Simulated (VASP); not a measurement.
# Zn (R-3m) in VASP: notebook

Runs on Zn. Level: LDA. Tasks: single point.

Program: VASP 6.6.1. These are calculated values, not measurements. Logs are shortened: lines on timing, memory, paths and dates and some standing lists are left out, and cuts for length are marked.

## (1) The cell of the first run

Symmetry: R-3m, No. 166, trigonal system. The conventional cell has a = 5.284 Å, b = 5.284 Å, c = 1.784 Å, α = 90.00°, β = 90.00°, γ = 120.00°. Zn (site symmetry -3m) has 2 Zn at 1.78 Å within 2.4 Å.

## (2) Single point, LDA (14.38 Å³/atom)

File INCAR:

```
ALGO = Fast
EDIFF = 1E-6
ENCUT = 520
ISIF = 2
ISMEAR = 0
LASPH = T
LCHARG = F
LREAL = F
LWAVE = F
NBANDS = 12
NELM = 100
PREC = Accurate
SIGMA = 0.15
```

File KPOINTS:

```
k-points
0
Gamma
  22 22 22
```

File POSCAR:

```
Zn
1.0
   -2.1473532886      1.5887985837      1.5887985837
    1.5887985837     -2.1473532886      1.5887985837
    1.5887985837      1.5887985837     -2.1473532886
Zn
1
Direct
    0.0000000000      0.0000000000      0.0000000000
```

Potentials or basis: VASP PAW LDA potentials, release 64 (Zn).

On the command line:

```bash
$ cat potpaw_LDA.64/Zn/POTCAR > POTCAR
$ mpirun -np 1 vasp_std > vasp.out
```

OUTCAR:

```text
EDIFF = 1E-6
   ENCUT = 520
   ISIF = 2
   ISMEAR = 0
   LASPH = T
   LREAL = F
   NELM = 100
   PREC = Accurate

 ion  position               nearest neighbor table
   1  0.000  0.000  0.000-

  LATTYP: Found a trigonal (rhomboedric) cell.
 ALAT       =     3.1080038651
 COS(alpha) =    -0.4450602107

  Lattice vectors:

 A1 = (  -2.1473532886,   1.5887985837,   1.5887985837)
 A2 = (   1.5887985837,  -2.1473532886,   1.5887985837)
 A3 = (   1.5887985837,   1.5887985837,  -2.1473532886)

Analysis of symmetry for initial positions (statically):
=====================================================================
 Subroutine PRICEL returns:
 Original cell was already a primitive cell.

 Routine SETGRP: Setting up the symmetry group for a
 trigonal (rhombohedral) supercell.

 Subroutine GETGRP returns: Found 12 space group operations
 (whereof 12 operations were pure point group operations)
 out of a pool of 12 trial point group operations.

The static configuration has the point symmetry D_3d.

Analysis of symmetry for dynamics (positions and initial velocities):
=====================================================================
 Subroutine PRICEL returns:
 Original cell was already a primitive cell.

 Routine SETGRP: Setting up the symmetry group for a
 trigonal (rhombohedral) supercell.

 Subroutine GETGRP returns: Found 12 space group operations
 (whereof 12 operations were pure point group operations)
 out of a pool of 12 trial point group operations.

The dynamic configuration has the point symmetry D_3d.

 Subroutine INISYM returns: Found 12 space group operations
 (whereof 12 operations are pure point group operations),
 and found     1 'primitive' translations

----------------------------------------------------------------------------------------

                                     Primitive cell

  volume of cell :      14.3810

  direct lattice vectors                    reciprocal lattice vectors
    -2.147353289  1.588798584  1.588798584     0.145111272  0.412766345  0.412766345
     1.588798584 -2.147353289  1.588798584     0.412766345  0.145111272  0.412766345
     1.588798584  1.588798584 -2.147353289     0.412766345  0.412766345  0.145111272

  length of vectors
     3.108003865  3.108003865  3.108003865     0.601505937  0.601505937  0.601505937

  position of ions in fractional coordinates (direct lattice)
     0.000000000  0.000000000  0.000000000

  ion indices of the primitive-cell ions
   primitive index   ion index
                 1           1

----------------------------------------------------------------------------------------
[... 76 lines left out ...]
   ISIF   =      2    stress and relaxation
   ISYM   =      2    0-nonsym 1-usesym 2-fastsym
   POTIM  = 0.5000    time-step for ionic-motion
   TEBEG  =    0.0;   TEEND  =   0.0 temperature during run
   PSTRESS=    0.0 pullay stress
   NELECT =      12.0000    total number of electrons
   NUPDOWN=      -1.0000    fix difference up-down
   EMIN   =  10.00;   EMAX   =-10.00  energy-range for DOS
   EFERMI =   0.00;   METHOD = LEGACY
   ISMEAR =     0;   SIGMA  =   0.15  broadening in eV -4-tet -1-fermi 0-gaus
   EFERMI_NEDOS =   21; number of points for ismear=-14 and -15
   IALGO  =     68    algorithm
   IMIX   =      4    mixing-type and parameters
     AMIX     =   0.40;   BMIX     =  1.00
     AMIX_MAG =   1.60;   BMIX_MAG =  1.00
  volume/ion in A,a.u.               =      14.38        97.05
  Fermi-wavevector in a.u.,A,eV,Ry     =   1.541247  2.912534 32.319851  2.375442
  Thomas-Fermi vector in A             =   2.647220
   LORBIT       =      0    0 simple, 1 ext, 2 COOP (PROOUT), +10 PAW based schemes
   GGA     = CA    functional components
   LHFCALC =     F    Hartree Fock is set to
   AEXX    =    0.0000 exact exchange contribution
   IVDW    =     0    specifies the selected vdW correction
   LEPSILON=     F    determine dielectric tensor
   LRPA    =     F    only Hartree local field effects (RPA)
 non-spin polarized calculation
 RMM-DIIS sequential band-by-band and
 Gauss-broadening in eV      SIGMA  =   0.15
  energy-cutoff  :      520.00
  volume of cell :       14.38
 maximum number of plane-waves:       401
   NGX = 11   NGY = 11   NGZ = 11

 number of electron      12.0000012 magnetization

 Free energy of the ion-electron system (eV)
  ---------------------------------------------------
  ext. energy  EPLUGINS =         0.00000000
  ---------------------------------------------------
  free energy    TOTEN  =         1.10308606 eV

  energy without entropy =        1.10619835  energy(sigma->0) =        1.10464220

 E-fermi :   3.1215     XC(G=0): -11.9263

 val. band max:        3.1125448984   @ k =  -0.4091   0.4091   0.1818
 cond. band min:       3.1340946899   @ k =   0.3182   0.1364   0.0000
 fundamental gap:      0.0215497915
 Fermi energy:         3.1214640440

 k-point     1 :       0.0000    0.0000    0.0000
  band No.  band energies     occupation
      1      -9.4925      2.00000
      2      -6.8611      2.00000
      3      -5.5680      2.00000
      4      -5.5680      2.00000
      5      -3.6340      2.00000
      6      -3.6340      2.00000
      7      11.5856      0.00000
      8      11.5856      0.00000
      9      17.1071      0.00000
     10      17.5662      0.00000
     11      17.5662      0.00000
     12      19.7795      0.00000
[... 331 lines left out ...]
 k-point    24 :      -0.4545    0.0455    0.0000
  band No.  band energies     occupation
      1      -7.3285      2.00000
      2      -7.1488      2.00000
      3      -4.7562      2.00000
      4      -4.6299      2.00000
      5      -3.9298      2.00000
      6       2.3414      2.00000
      7      12.3751      0.00000
      8      14.2124      0.00000
      9      15.5188      0.00000
     10      22.8209      0.00000
     11      23.4041      0.00000
     12      24.6612      0.00000

 [... further k-points ...]
[... 5 lines left out ...]
  --------------------------------------------------------------------------------------
  -------------------------------------------------------------------------------------
  Total        7.4665471      7.4665471      7.4665471      7.9510986      7.9510986      7.9510986
  in kB      831.8428856    831.8428856    831.8428856    885.8264367    885.8264367    885.8264367
  external PRESSURE =     831.8428856 kB  Pullay stress =       0.0000000 kB

 VOLUME and BASIS-vectors are now :
 -----------------------------------------------------------------------------
  energy-cutoff  :      520.00
  volume of cell :       14.38
      direct lattice vectors                 reciprocal lattice vectors
    -2.147353289  1.588798584  1.588798584     0.145111272  0.412766345  0.412766345
     1.588798584 -2.147353289  1.588798584     0.412766345  0.145111272  0.412766345
     1.588798584  1.588798584 -2.147353289     0.412766345  0.412766345  0.145111272

 POSITION                                       TOTAL-FORCE (eV/Angst)
 -----------------------------------------------------------------------------------
      0.00000      0.00000      0.00000         0.000000     -0.000000      0.000000
 -----------------------------------------------------------------------------------
    total drift:                                0.000000     -0.000000      0.000000

  FREE ENERGIE OF THE ION-ELECTRON SYSTEM (eV)
  ---------------------------------------------------
  free  energy   TOTEN  =         1.1030860611 eV

  energy  without entropy=        1.1061983478  energy(sigma->0) =        1.10464220
```

OSZICAR:

```text
N       E                     dE             d eps       ncg     rms          rms(c)
DAV:   1     0.463806828396E+02    0.46381E+02   -0.66723E+03 25348   0.163E+03
DAV:   2     0.254474002506E+01   -0.43836E+02   -0.41822E+02 25616   0.229E+02
DAV:   3     0.959904876875E+00   -0.15848E+01   -0.15826E+01 28456   0.416E+01
DAV:   4     0.955196124384E+00   -0.47088E-02   -0.47086E-02 26664   0.220E+00
DAV:   5     0.955192011350E+00   -0.41130E-05   -0.41130E-05 28288   0.632E-02    0.839E+00
RMM:   6     0.106496259690E+01    0.10977E+00   -0.95346E-02 30365   0.411E+00    0.517E+00
RMM:   7     0.109865980011E+01    0.33697E-01   -0.84920E-03 31221   0.135E+00    0.149E+00
RMM:   8     0.110307506541E+01    0.44153E-02   -0.23617E-03 30918   0.434E-01    0.618E-02
RMM:   9     0.110307040631E+01   -0.46591E-05   -0.40113E-04 32362   0.297E-01    0.532E-02
RMM:  10     0.110308642787E+01    0.16022E-04   -0.91637E-05 31925   0.110E-01    0.900E-03
RMM:  11     0.110308606105E+01   -0.36681E-06   -0.95376E-06 30013   0.367E-02
   1 F= 0.11030861E+01 E0= 0.11046422E+01  d E =-.311229E-02
```

stdout:

```text
POSCAR found type information on POSCAR Zn
 POSCAR found :  1 types and       1 ions
 scaLAPACK will be used
 LDA part: xc-table for (Slater(with rela. corr.)+CA(PZ))
 , standard interpolation
 POSCAR, INCAR and KPOINTS ok, starting setup
 FFT: planning ... GRIDC
 FFT: planning ... GRID_SOFT
 FFT: planning ... GRID
 WAVECAR not read
 entering main loop
WARNING in EDDRMM: call to ZHEGV failed, returncode =   6  3     10
WARNING in EDDRMM: call to ZHEGV failed, returncode =   6  3     12
WARNING in EDDRMM: call to ZHEGV failed, returncode =   8  4     12
```

Wall time 2.2 min (1 thread of AMD EPYC 9R45 (Zen 5), shared host); peak memory 0.24 GiB.

Results:

```
Free energy            : 1.1031 eV
Pressure               : 83.2 GPa
Band gap on the k mesh : zero (bands 6 and 7 overlap by 8.53 eV)
```

Stress tensor (GPa, compression positive):
```
83.18 88.58 88.58
88.58 83.18 88.58
88.58 88.58 83.18
```

Caveat: the cell stands under pressure.

## (3) Single point, LDA

This run uses another cell than the first one, of 14.02 Å³/atom.

File INCAR:

```
  PREC = Accurate
  ENCUT = 500
  EDIFF = 1E-6
  ISMEAR = 1
  SIGMA = 0.15
  LREAL = F
  LASPH = T
  NELM = 120
  ALGO = Normal
  ISIF = 2
  LWAVE = F
  LCHARG = F
  NBANDS = 12
  GGA_COMPAT = F
```

File KPOINTS:

```
regular mesh
0
Gamma
  22 22 22
```

File POSCAR:

```
Zn
1.0
   -0.6952276590      1.6365773352      1.6365773352
    1.6365773352     -0.6952276590      1.6365773352
    1.6365773352      1.6365773352     -0.6952276590
Zn
1
Direct
    0.0000000000      0.0000000000      0.0000000000
```

Potentials or basis: VASP PAW LDA potentials, release 64 (Zn).

On the command line:

```bash
$ cat potpaw_LDA.64/Zn/POTCAR > POTCAR
$ mpirun -np 1 vasp_std > vasp.out
```

Wall time 77 s (1 thread of Intel Xeon (Emerald Rapids), shared host); peak memory 0.25 GiB.

It converged, with:

```
Free energy            : -1.5170 eV
Pressure               : 13.8 GPa
Band gap on the k mesh : zero (bands 6 and 7 overlap by 7.43 eV)
```

Stress tensor (GPa, compression positive):
```
13.84  2.07  2.07
 2.07 13.84  2.07
 2.07  2.07 13.84
```

Levels at points of the mesh, in eV from the Fermi level:
| k point | band 2 | band 3 | band 4 | band 5 | band 6 | band 7 | band 8 | band 9 | band 10 | band 11 |
| --- | --- | --- | --- | --- | --- | --- | --- | --- | --- | --- |
| (0.00, 0.00, 0.00) | -8.88 | -8.88 | -7.10 | -7.10 | -7.07 | 14.50 | 14.50 | 14.67 | 17.82 | 17.82 |
| (0.50, 0.00, 0.00) | -8.69 | -7.61 | -7.55 | -7.04 | -3.87 | -2.65 | 19.38 | 19.41 | 22.28 | 22.96 |
| (0.50, 0.50, 0.00) | -8.46 | -7.51 | -7.48 | -6.67 | 0.58 | 2.16 | 3.96 | 7.20 | 23.53 | 27.14 |
| (0.50, 0.50, 0.50) | -8.45 | -8.45 | -6.65 | -6.65 | 4.70 | 7.47 | 7.47 | 10.02 | 12.12 | 13.02 |

Caveat: the cell stands under pressure.

The gap in the log of VASP goes by the Fermi energy; the results here count the filled bands.